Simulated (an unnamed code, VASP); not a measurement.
## Two plane-wave programs on ScPtCl4

File INCAR:

```
PREC = Accurate ; ENCUT = 520
EDIFF = 1E-6 ; ISMEAR = 0
SIGMA = 0.1 ; LREAL = F
LASPH = T ; NELM = 150
ALGO = Normal ; ISIF = 2
LWAVE = F ; LCHARG = T
ISPIN = 2 ; MAGMOM = 0 1 0 0 0 0
LORBIT = 11 ; LMAXMIX = 4
GGA = PE ; LELF = T
LVHAR = T ; NBANDS = 38
```

Contents of KPOINTS:

```
regular mesh
0
Gamma
  4 4 4
```

POSCAR

```
ScPtCl4
1.0
    4.4744549551      0.0000000000      0.0000000000
    0.0000000000      4.4744549551      0.0000000000
    0.0000000000      0.0000000000      6.4190122872
Sc Pt Cl
1 1 4
Direct
    0.5000000000      0.5000000000      0.5000000000
    0.0000000000      0.0000000000      0.0000000000
    0.5000000000      0.0000000000      0.2588171995
    0.0000000000      0.5000000000      0.7411828005
    0.5000000000      0.0000000000      0.7411828005
    0.0000000000      0.5000000000      0.2588171995
```

Input for the unnamed code:

```yaml
crystal:
  lattice:
    - [4.4744549551, 0.0, 0.0]
    - [0.0, 4.4744549551, 0.0]
    - [0.0, 0.0, 6.4190122872]
  atoms:
    - { symbol: Sc, position: [0.5, 0.5, 0.5] }
    - { symbol: Pt, position: [0.0, 0.0, 0.0], spin: 1.0 }
    - { symbol: Cl, position: [0.5, 0.0, 0.2588171995] }
    - { symbol: Cl, position: [0.0, 0.5, 0.7411828005] }
    - { symbol: Cl, position: [0.5, 0.0, 0.7411828005] }
    - { symbol: Cl, position: [0.0, 0.5, 0.2588171995] }
basis:
  ecutwfc: 420
kpoints:
  mp_grid: { grid: [4, 4, 4] }
hamiltonian:
  xc: pbe
scf:
  occupations: { method: gaussian, width: 0.1 }
  lower_state_search: "off"
output:
  forces: true
  stress: true
  eigenvalues: true
  populations: true
magnetization:
  spin_polarized: true
```

Alike in both runs: task single point; functional PBE; k mesh 4 × 4 × 4; occupations gaussian, width 0.1 eV; collinear spin.

```csv
,VASP,unnamed code
version,VASP 6.6.1,unnamed code
potentials or method,"VASP PAW PBE potentials, release 64 (Sc_sv, Pt, Cl)","scalar-relativistic, plane waves, PAW"
plane-wave cutoff (eV),520,420
valence electrons in the cell,49,57
```

|  | VASP | unnamed code | unnamed code less VASP |
| --- | --- | --- | --- |
| gap on the k mesh at the Fermi level (eV) | none | none | - |
| pressure (GPa) | 0.3 | 0.3 | +0.03 |
| traceless stress, the component that is largest in VASP (GPa) | 0.21 | 0.21 | +0.006 |
| rms of the force components (eV/Å) | 0.013 | 0.019 | +0.0051 |
| net moment per atom (μB) | 0.17 | 0.17 | 0.000 |
| size of the moment on the site where the two differ most (μB) | 0.74 | 0.71 | -0.029 |

Site moments also hang on the region over which each program counts them. Atom by atom the forces differ by 0.005 eV/Å (rms over components). A gap of «none» marks a metal or a gap that the smearing closes. The functional is the same, so the differences come from potentials, cutoffs and numerics. VASP's potentials hold 49 valence electrons a cell and the unnamed code's 57, so a difference there can come from the potentials and not from the codes.

Spin-orbit coupling is off throughout.

Cost of the runs:

- unnamed code: 18 s of wall time on 1 thread of an Arm Neoverse V1, started by `dft run input.yaml --threads 1 --pin off --max-ram 2048MiB --backend cpu --events-out ev --progress --plain --runs-dir out`.

Each time is that of a single run on a shared host, so it is rough. A run may also have computed things that aren't shown. The unnamed code was a development build. These times show the scale of the cost.
